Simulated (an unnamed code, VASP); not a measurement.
## Te2Mo in VASP and in the unnamed code

INCAR

```
SYSTEM = Te2Mo
PREC     = Accurate       ! precision mode
ENCUT    = 520            ! plane-wave cutoff, eV
EDIFF    = 1E-6           ! SCF threshold, eV
ISMEAR   = 0              ! smearing method
SIGMA    = 0.05           ! smearing width, eV
LREAL    = .FALSE.        ! projectors in reciprocal space
LASPH    = .TRUE.         ! aspherical terms in the spheres
NELM     = 100            ! most SCF steps
ALGO     = Normal         ! electronic algorithm
ISIF     = 2              ! what is computed and relaxed
LWAVE    = .FALSE.        ! write WAVECAR
LCHARG   = .FALSE.        ! write CHGCAR
NBANDS   = 49             ! bands
KPAR     = 4
```

KPOINTS

```
regular mesh
0
G
  12 12 1
  0 0 0
```

Contents of POSCAR:

```
Te2Mo
1.0
    3.4709964735      0.0000000000      0.0000000000
   -1.7354982368      3.0059711225      0.0000000000
    0.0000000000      0.0000000000     30.2065362563
Te Mo
6 3
Direct
    0.1008355965      0.0000000000      0.9405159683
    0.2807171962      0.6666666667      0.7128929968
    0.2851182540      0.6666666667      0.1682534351
    0.2851182540      0.6666666667      0.8317465649
    0.2807171962      0.6666666667      0.2871070032
    0.1008355965      0.0000000000      0.0594840317
   -0.0500235304      0.0000000000      0.7722229666
   -0.0500235304      0.0000000000      0.2277770334
    0.4333687443      0.6666666667      0.0000000000
```

Input for the unnamed code:

```yaml
crystal:
  lattice:
    - [3.4709964735, 0.0, 0.0]
    - [-1.7354982368, 3.0059711225, 0.0]
    - [0.0, 0.0, 30.2065362563]
  atoms:
    - { symbol: Te, position: [0.1008355965, 0.0, 0.9405159683] }
    - { symbol: Te, position: [0.2807171962, 0.6666666667, 0.7128929968] }
    - { symbol: Te, position: [0.285118254, 0.6666666667, 0.1682534351] }
    - { symbol: Te, position: [0.285118254, 0.6666666667, 0.8317465649] }
    - { symbol: Te, position: [0.2807171962, 0.6666666667, 0.2871070032] }
    - { symbol: Te, position: [0.1008355965, 0.0, 0.0594840317] }
    - { symbol: Mo, position: [-0.0500235304, 0.0, 0.7722229666] }
    - { symbol: Mo, position: [-0.0500235304, 0.0, 0.2277770334] }
    - { symbol: Mo, position: [0.4333687443, 0.6666666667, 0.0] }
basis:
  ecutwfc: 420
kpoints:
  mp_grid: { grid: [12, 12, 1] }
hamiltonian:
  xc: lda
scf:
  occupations: { method: gaussian, width: 0.05 }
output:
  forces: true
  stress: true
  eigenvalues: true
```

Change from the starting cell: mode 7 (24.8 1/cm) frozen in, largest displacement +0.350 Å.

Alike in both runs: task single point; functional LDA; k mesh 12 × 12 × 1; occupations gaussian, width 0.05 eV; no spin polarisation.

```csv
,VASP,unnamed code
version,VASP 6.6.1,unnamed code
potentials or method,"VASP PAW LDA potentials, release 64 (Te, Mo_sv)","scalar-relativistic, plane waves, PAW"
plane-wave cutoff (eV),520,420
valence electrons in the cell,78,138
```

```csv
,VASP,unnamed code,unnamed code less VASP
gap on the k mesh at the Fermi level (eV),0.79,0.80,+0.012
least direct gap on the mesh (eV),1.15,1.15,-0.001
rms of the force components (eV/Å),0.041,0.046,+0.0050
```

LDA's correlation is that of Perdew and Zunger in VASP and of Perdew and Wang (1992) in the unnamed code. Atom by atom the forces differ by 0.027 eV/Å (rms over components). VASP's potentials hold 78 valence electrons a cell and the unnamed code's 138, so a difference there can come from the potentials and not from the codes.

Spin-orbit coupling is off throughout.

Run times:

|  | VASP | unnamed code |
| --- | --- | --- |
| wall time | not given | 51 s |
| run on | 4 cores (one MPI rank each) | 2 threads |
| processor | Intel Xeon Platinum 8488C (Sapphire Rapids) | Intel Xeon 6975P-C (Granite Rapids) |
| launch command | `mpirun -np 4 vasp_std > vasp.out` | `dft run input.yaml --threads 2 --pin off --max-ram 5120MiB --backend cpu --events-out ev --progress --plain --runs-dir out` |

Each time is that of a single run on a host shared with other jobs, which can slow it. A run may also have computed things that aren't shown. The unnamed code was a development build. These times show the scale of the cost.
